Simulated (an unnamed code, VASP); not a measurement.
## BaF2: VASP beside the unnamed code

The input INCAR:

```
SYSTEM = BaF2
ALGO = Normal
EDIFF = 1E-6
ENCUT = 600
GGA = PE
GGA_COMPAT = .False.
ISIF = 2
ISMEAR = -1
LASPH = .True.
LCHARG = .True.
LELF = .True.
LREAL = .False.
LVHAR = .True.
LWAVE = .False.
NBANDS = 19
NELM = 120
PREC = Accurate
SIGMA = 0.05
```

File KPOINTS:

```
k-points
0
Gamma
  8 8 8
  0 0 0
```

The input POSCAR:

```
BaF2
1.0
    0.0000000000      3.0792436684      3.0792436684
    3.0792436684      0.0000000000      3.0792436684
    3.0792436684      3.0792436684      0.0000000000
Ba F
1 2
Direct
    0.0000000000      0.0000000000      0.0000000000
    0.7500000000      0.7500000000      0.7500000000
    0.2500000000      0.2500000000      0.2500000000
```

input.yaml

```yaml
crystal:
  lattice:
    - [0.0, 3.0792436684, 3.0792436684]
    - [3.0792436684, 0.0, 3.0792436684]
    - [3.0792436684, 3.0792436684, 0.0]
  atoms:
    - { symbol: Ba, position: [0.0, 0.0, 0.0] }
    - { symbol: F, position: [0.75, 0.75, 0.75] }
    - { symbol: F, position: [0.25, 0.25, 0.25] }
kpoints:
  mp_grid: { grid: [8, 8, 8] }
scf:
  occupations: { method: fermi_dirac, width: 0.05 }
hamiltonian:
  xc: pbe
  pseudopotentials: { kind: all_electron, lapw: { basis_error: 0.001 } }
output:
  forces: true
  stress: true
  eigenvalues: true
```

Change from the starting cell: volume scaled by 0.98.

Alike in both runs: task single point; functional PBE; k mesh 8 × 8 × 8; occupations fermi-dirac, width 0.05 eV; no spin polarisation.

```csv
,VASP,unnamed code
version,VASP 6.6.1,unnamed code
potentials or method,"VASP PAW PBE potentials, release 64 (Ba_sv, F), cutoff 600 eV","all-electron LAPW, scalar-relativistic"
```

The unnamed code gave:

* gap on the k mesh at the Fermi level (eV): 6.91
* least direct gap on the mesh (eV): 7.02
* pressure (GPa): 2.5

**Question.** What did VASP give for the same quantities?

**Answer.** gap on the k mesh at the Fermi level (eV): 6.85; least direct gap on the mesh (eV): 6.94; pressure (GPa): 3.7.

The unnamed code ran all-electron here, and VASP with PAW potentials.

Neither program's run includes spin-orbit coupling.

Time and hardware:

- unnamed code: 5.3 s of wall time on 2 threads of an Arm Neoverse V1, started by `dft run input.yaml --threads 2 --pin off --max-ram 6144MiB --backend cpu --events-out ev --progress --plain --runs-dir out`.

Each run was timed once on a host shared with other jobs, which can slow it. A time includes anything else that the run computed. The unnamed code was a development build.
